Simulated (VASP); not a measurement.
# Si2Ni (Fm-3m) in VASP: single point with PBE

Aim: the single point of Si2Ni with PBE.

Program: VASP 6.6.1. These are calculated values, not measurements. Logs are shortened: lines on timing, memory, paths and dates and some standing lists are left out, and cuts for length are marked.

## 1. The cell of the first run

The structure is cubic, space group Fm-3m (No. 225). Conventional cell: a = 5.386 Å, b = 5.386 Å, c = 5.386 Å, α = 90.00°, β = 90.00°, γ = 90.00°. Within 3.1 Å of Si (site symmetry -43m) lie 4 Ni at 2.33 Å and 6 Si at 2.69 Å. Within 3.1 Å of Ni (site symmetry m-3m) lie 8 Si at 2.33 Å.

## 2. Single point, PBE

INCAR reads:

```
ALGO = Normal
EDIFF = 1E-6
ENCUT = 690
GGA = PE
GGA_COMPAT = F
ISIF = 2
ISMEAR = 0
LASPH = T
LCHARG = F
LREAL = F
LWAVE = F
NBANDS = 20
NELM = 120
PREC = Accurate
SIGMA = 0.0054
```

KPOINTS reads:

```
k-points
0
Gamma
  2 2 2
```

POSCAR reads:

```
Si2Ni
1.0
    0.0000000000      2.6931550407      2.6931550407
    2.6931550407      0.0000000000      2.6931550407
    2.6931550407      2.6931550407      0.0000000000
Si Ni
2 1
Direct
    0.2500000000      0.2500000000      0.2500000000
    0.7500000000      0.7500000000      0.7500000000
    0.0000000000      0.0000000000      0.0000000000
```

Potentials or basis: VASP PAW PBE potentials, release 64 (Si, Ni_sv_GW).

The run is started by

```bash
$ cat potpaw_PBE.64/Si/POTCAR potpaw_PBE.64/Ni_sv_GW/POTCAR > POTCAR
$ mpirun -np 1 vasp_std > vasp.out
```

OUTCAR:

```text
EDIFF = 1E-6
   ENCUT = 690
   GGA = PE
   ISIF = 2
   ISMEAR = 0
   LASPH = T
   LREAL = F
   NELM = 120
   PREC = Accurate

 ion  position               nearest neighbor table
   1  0.250  0.250  0.250-   3 2.33   3 2.33   3 2.33   3 2.33   2 2.69   2 2.69   2 2.69   2 2.69
                             2 2.69   2 2.69
   2  0.750  0.750  0.750-   3 2.33   3 2.33   3 2.33   3 2.33   1 2.69   1 2.69   1 2.69   1 2.69
                             1 2.69   1 2.69
   3  0.000  0.000  0.000-   1 2.33   2 2.33   2 2.33   2 2.33   2 2.33   1 2.33   1 2.33   1 2.33

  LATTYP: Found a face centered cubic cell.
 ALAT       =     5.3863100814

  Lattice vectors:

 A1 = (   0.0000000000,   2.6931550407,   2.6931550407)
 A2 = (   2.6931550407,   0.0000000000,   2.6931550407)
 A3 = (   2.6931550407,   2.6931550407,   0.0000000000)

Analysis of symmetry for initial positions (statically):
=====================================================================
 Subroutine PRICEL returns:
 Original cell was already a primitive cell.

 Routine SETGRP: Setting up the symmetry group for a
 face centered cubic supercell.

 Subroutine GETGRP returns: Found 48 space group operations
 (whereof 48 operations were pure point group operations)
 out of a pool of 48 trial point group operations.

The static configuration has the point symmetry O_h .

Analysis of symmetry for dynamics (positions and initial velocities):
=====================================================================
 Subroutine PRICEL returns:
 Original cell was already a primitive cell.

 Routine SETGRP: Setting up the symmetry group for a
 face centered cubic supercell.

 Subroutine GETGRP returns: Found 48 space group operations
 (whereof 48 operations were pure point group operations)
 out of a pool of 48 trial point group operations.

The dynamic configuration has the point symmetry O_h .

 Subroutine INISYM returns: Found 48 space group operations
 (whereof 48 operations are pure point group operations),
 and found     1 'primitive' translations

----------------------------------------------------------------------------------------

                                     Primitive cell

  volume of cell :      39.0674

  direct lattice vectors                    reciprocal lattice vectors
     0.000000000  2.693155041  2.693155041    -0.185655854  0.185655854  0.185655854
     2.693155041  0.000000000  2.693155041     0.185655854 -0.185655854  0.185655854
     2.693155041  2.693155041  0.000000000     0.185655854  0.185655854 -0.185655854

  length of vectors
     3.808696384  3.808696384  3.808696384     0.321565372  0.321565372  0.321565372

  position of ions in fractional coordinates (direct lattice)
     0.250000000  0.250000000  0.250000000
     0.750000000  0.750000000  0.750000000
     0.000000000  0.000000000  0.000000000

  ion indices of the primitive-cell ions
   primitive index   ion index
                 1           1
                 2           2
                 3           3

----------------------------------------------------------------------------------------

 KPOINTS: k-points

Automatic generation of k-mesh.
 Grid dimensions read from file:
 generate k-points for:    2    2    2

 Generating k-lattice:

  Cartesian coordinates                     Fractional coordinates (reciprocal lattice)
    -0.092827927  0.092827927  0.092827927     0.500000000  0.000000000  0.000000000
     0.092827927 -0.092827927  0.092827927     0.000000000  0.500000000  0.000000000
     0.092827927  0.092827927 -0.092827927     0.000000000  0.000000000  0.500000000

  Length of vectors
     0.160782686  0.160782686  0.160782686

  Shift w.r.t. Gamma in fractional coordinates (k-lattice)
     0.000000000  0.000000000  0.000000000

 Subroutine IBZKPT returns following result:
 ===========================================

 Found      3 irreducible k-points:

 Following reciprocal coordinates:
            Coordinates               Weight
  0.000000  0.000000  0.000000      1.000000
  0.500000  0.000000  0.000000      4.000000
  0.500000  0.500000  0.000000      3.000000
   k-points           NKPTS =      3   k-points in BZ     NKDIM =      3   number of bands    NBANDS=     20
   number of dos      NEDOS =    301   number of ions     NIONS =      3
   total plane-waves  NPLWV =  46656
   dimension x,y,z NGX =    36 NGY =   36 NGZ =   36
   dimension x,y,z NGXF=    72 NGYF=   72 NGZF=   72
   ions per type =               2   1
   NGX,Y,Z   is equivalent  to a cutoff of  15.71, 15.71, 15.71 a.u.
   NGXF,Y,Z  is equivalent  to a cutoff of  31.43, 31.43, 31.43 a.u.
 SYSTEM =  unknown system
   PREC   = accura    normal or accurate (medium, high low for compatibility)
   ISTART =      0    job   : 0-new  1-cont  2-samecut
   ICHARG =      2    charge: 1-file 2-atom 10-const
   ISPIN  =      1    spin polarized calculation?
   LNONCOLLINEAR =      F non collinear calculations
   LSORBIT =      F    spin-orbit coupling
   LASPH  =      T    aspherical Exc in radial PAW
   ENCUT  =  690.0 eV  50.71 Ry    7.12 a.u.   8.16  8.16  8.16*2*pi/ulx,y,z
   NELM   =    120;   NELMIN=  2; NELMDL= -5     # of ELM steps
   EDIFF  = 0.1E-05   stopping-criterion for ELM
   LREAL  =      F    real-space projection
   EDIFFG = 0.1E-04   stopping-criterion for IOM
   NSW    =      0    number of steps for IOM
   IBRION =     -1    ionic relax: 0-MD 1-quasi-New 2-CG
   NFREE  =      0    steps in history (QN), initial steepest desc. (CG)
   ISIF   =      2    stress and relaxation
   ISYM   =      2    0-nonsym 1-usesym 2-fastsym
   POTIM  = 0.5000    time-step for ionic-motion
   TEBEG  =    0.0;   TEEND  =   0.0 temperature during run
   PSTRESS=    0.0 pullay stress
   NELECT =      26.0000    total number of electrons
   NUPDOWN=      -1.0000    fix difference up-down
   EMIN   =  10.00;   EMAX   =-10.00  energy-range for DOS
   EFERMI =   0.00;   METHOD = LEGACY
   ISMEAR =     0;   SIGMA  =   0.01  broadening in eV -4-tet -1-fermi 0-gaus
   EFERMI_NEDOS =   21; number of points for ismear=-14 and -15
   IALGO  =     38    algorithm
   IMIX   =      4    mixing-type and parameters
     AMIX     =   0.40;   BMIX     =  1.00
     AMIX_MAG =   1.60;   BMIX_MAG =  1.00
  volume/ion in A,a.u.               =      13.02        87.88
  Fermi-wavevector in a.u.,A,eV,Ry     =   1.429315  2.701014 27.795902  2.042941
  Thomas-Fermi vector in A             =   2.549282
   LORBIT       =      0    0 simple, 1 ext, 2 COOP (PROOUT), +10 PAW based schemes
   GGA     = PE    functional components
   LHFCALC =     F    Hartree Fock is set to
   AEXX    =    0.0000 exact exchange contribution
   IVDW    =     0    specifies the selected vdW correction
   LEPSILON=     F    determine dielectric tensor
   LRPA    =     F    only Hartree local field effects (RPA)
 non-spin polarized calculation
 Gauss-broadening in eV      SIGMA  =   0.01
  energy-cutoff  :      690.00
  volume of cell :       39.07
 maximum number of plane-waves:      1639
 NGX is ok and might be reduce to    36

 number of electron      25.9999999 magnetization

 Free energy of the ion-electron system (eV)
  ---------------------------------------------------
  ext. energy  EPLUGINS =         0.00000000
  ---------------------------------------------------
  free energy    TOTEN  =       -17.16214963 eV

  energy without entropy =      -17.16214963  energy(sigma->0) =      -17.16214963

 E-fermi :   9.8777     XC(G=0): -11.7696

 val. band max:        9.6812934269   @ k =   0.5000   0.5000   0.0000
 cond. band min:      10.0649935582   @ k =   0.0000   0.0000   0.0000
 fundamental gap:      0.3837001313
 Fermi energy:         9.8776747964

 k-point     1 :       0.0000    0.0000    0.0000
  band No.  band energies     occupation
      1     -94.7553      2.00000
      2     -55.1424      2.00000
      3     -55.1424      2.00000
      4     -55.1424      2.00000
      5      -3.7432      2.00000
      6       4.8170      2.00000
      7       4.8170      2.00000
      8       4.8170      2.00000
      9       6.4282      2.00000
     10       6.4282      2.00000
     11      10.0650      0.00000
     12      11.8686      0.00000
     13      11.8686      0.00000
     14      11.8686      0.00000
     15      12.4379      0.00000
     16      12.4379      0.00000
     17      12.4379      0.00000
     18      14.9832      0.00000
     19      14.9832      0.00000
     20      14.9832      0.00000

 k-point     2 :       0.5000    0.0000    0.0000
  band No.  band energies     occupation
      1     -94.7551      2.00000
      2     -55.1436      2.00000
      3     -55.1426      2.00000
      4     -55.1426      2.00000
      5      -0.4894      2.00000
      6       0.1320      2.00000
      7       5.2199      2.00000
      8       5.2199      2.00000
      9       6.2807      2.00000
     10       6.6167      2.00000
     11       6.6167      2.00000
     12       8.7381      2.00000
     13       8.7381      2.00000
     14      11.9640      0.00000
     15      11.9640      0.00000
     16      12.0632      0.00000
     17      12.8480      0.00000
     18      19.4253      0.00000
     19      19.4253      0.00000
     20      20.3530      0.00000

 k-point     3 :       0.5000    0.5000    0.0000
  band No.  band energies     occupation
      1     -94.7550      2.00000
      2     -55.1435      2.00000
      3     -55.1427      2.00000
      4     -55.1427      2.00000
      5       0.3147      2.00000
      6       2.0533      2.00000
      7       2.8126      2.00000
      8       5.6329      2.00000
      9       5.6329      2.00000
     10       6.3640      2.00000
     11       6.3640      2.00000
     12       6.5428      2.00000
     13       6.8243      2.00000
     14       9.6813      2.00000
     15      11.5402      0.00000
     16      17.9531      0.00000
     17      18.6392      0.00000
     18      18.6392      0.00000
     19      20.1661      0.00000
     20      21.3101      0.00000

------------------------ aborting loop because EDIFF is reached ----------------------------------------

  FORCE on cell =-STRESS in cart. coord.  units (eV):
  Direction    XX          YY          ZZ          XY          YZ          ZX
  --------------------------------------------------------------------------------------
  -------------------------------------------------------------------------------------
  Total        1.6808635      1.6808635      1.6808635     -0.0000000      0.0000000      0.0000000
  in kB       68.9332831     68.9332831     68.9332831     -0.0000000      0.0000000      0.0000000
  external PRESSURE =      68.9332831 kB  Pullay stress =       0.0000000 kB

 VOLUME and BASIS-vectors are now :
 -----------------------------------------------------------------------------
  energy-cutoff  :      690.00
  volume of cell :       39.07
      direct lattice vectors                 reciprocal lattice vectors
     0.000000000  2.693155041  2.693155041    -0.185655854  0.185655854  0.185655854
     2.693155041  0.000000000  2.693155041     0.185655854 -0.185655854  0.185655854
     2.693155041  2.693155041  0.000000000     0.185655854  0.185655854 -0.185655854

 POSITION                                       TOTAL-FORCE (eV/Angst)
 -----------------------------------------------------------------------------------
      1.34658      1.34658      1.34658        -0.000000     -0.000000     -0.000000
      4.03973      4.03973      4.03973         0.000000      0.000000      0.000000
      0.00000      0.00000      0.00000         0.000000      0.000000     -0.000000
 -----------------------------------------------------------------------------------
    total drift:                               -0.000000      0.000000      0.000000

  FREE ENERGIE OF THE ION-ELECTRON SYSTEM (eV)
  ---------------------------------------------------
  free  energy   TOTEN  =       -17.1621496313 eV

  energy  without entropy=      -17.1621496313  energy(sigma->0) =      -17.16214963
```

Run time: 13 s. Hardware: 1 thread of Intel Xeon Platinum 8488C (Sapphire Rapids), shared host; peak memory 0.2 GiB.

What came out:

```
Free energy            : -17.1621 eV
Pressure               : 6.9 GPa
Band gap on the k mesh : zero (bands 13 and 14 overlap by 2.19 eV)
```

Levels at points of the mesh, in eV from the Fermi level:
```
           k point  band 9  band 10  band 11  band 12  band 13  band 14  band 15  band 16  band 17  band 18
(0.00, 0.00, 0.00)   -3.45    -3.45     0.19     1.99     1.99     1.99     2.56     2.56     2.56     5.11
(0.50, 0.00, 0.00)   -3.60    -3.26    -3.26    -1.14    -1.14     2.09     2.09     2.19     2.97     9.55
(0.50, 0.50, 0.00)   -4.24    -3.51    -3.51    -3.33    -3.05    -0.20     1.66     8.08     8.76     8.76
```

Caveat: the k points lie up to 1.01 Å⁻¹ apart, too coarse for converged energies and pressures of a metal. Spin polarisation is off, so any magnetic state and its effect on volume and gap are missing.

The gap in the log of VASP goes by the Fermi energy; the results here count the filled bands.